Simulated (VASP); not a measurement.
The system is HfN.

```
Hf N
1.0
     3.19047    0.00000    0.00000
     1.59523    2.76302    0.00000
     1.59523    0.92101    2.60500
Hf N
1 1
Direct
  0.00000 0.00000 0.00000
  0.50000 0.50000 0.50000
```

Base run:

* Program: VASP 6.6.1
* Functional: RPBE
* Potentials or basis: VASP PAW PBE potentials, release 64 (Hf_pv, N)
* Cutoff: 600 eV
* k mesh: 11 × 11 × 11
* Occupations: fermi-dirac, width 0.1 eV
* Spin: no spin polarisation

Its results: band gap on the k mesh zero (an odd number of electrons rules out a gap without spin polarisation); pressure 8.8 GPa.

Question: The run is repeated on the same cell with these changes: functional from RPBE to LDA; potentials or basis from VASP PAW PBE potentials, release 64 (Hf_pv, N) to VASP PAW LDA potentials, release 64 (Hf_pv, N). What comes out?

Answer: Band gap on the k mesh zero (an odd number of electrons rules out a gap without spin polarisation); pressure -9.5 GPa.

Caveats: spin-orbit coupling is left out, which moves the levels of the heavy elements; an odd number of electrons without spin polarisation forces a metal; a magnetic or distorted state may lie lower; the cell stands under pressure (at least some runs); the PAW data sets were made with another functional, which shifts forces and pressure a little (at least some runs); the cell stands under tension (at least some runs).

Wall times with 2 atoms in the input: RPBE single point, 25 s; LDA single point, 31 s. They ran on one MPI rank of Intel Xeon 8481C. Launch command: `mpirun -np 1 vasp_std > vasp.out`. This isn't a like-for-like benchmark. The hosts were shared with other jobs, which can slow a run.
